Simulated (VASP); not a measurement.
In, 1 atom in the cell. It takes space group I4/mmm (No. 139, tetragonal). The conventional cell has a = 3.251 Å, b = 3.251 Å, c = 4.947 Å, α = 90.00°, β = 90.00°, γ = 90.00°. In (site symmetry 4/mmm) has 12 In at 3.25 to 3.38 Å within 4.3 Å. 

| Quantity | Value |
| --- | --- |
| Program | VASP 6.6.1 |
| Task | single point |
| Functional | PBE |
| Potentials or basis | VASP PAW PBE potentials, release 64 (In_d) |
| Cutoff | 500 eV |
| k mesh | 10 × 10 × 10 |
| Occupations | gaussian, width 0.1 eV |
| Spin | no spin polarisation |
| Dipole correction | no |
| Further INCAR settings | ALGO = Normal; EDIFF = 1e-06; NBANDS = 12 |

Potentials or basis: VASP PAW PBE potentials, release 64 (In_d).

Command:

```console
$ cat potpaw_PBE.64/In_d/POTCAR > POTCAR
$ mpirun -np 1 vasp_std > vasp.out
```

Hardware: 1 thread of Intel(R) Xeon(R) Platinum 8259CL CPU @ 2.50GHz (Skylake/Cascade Lake), with other jobs on the host.

Problem. Estimate the wall time of this run.

Solution. Run time: 23 s on 1 thread of Intel(R) Xeon(R) Platinum 8259CL CPU @ 2.50GHz (Skylake/Cascade Lake), with other jobs on the host, peak memory 0.17 GiB. Counts: scf iterations 10, k points 102.
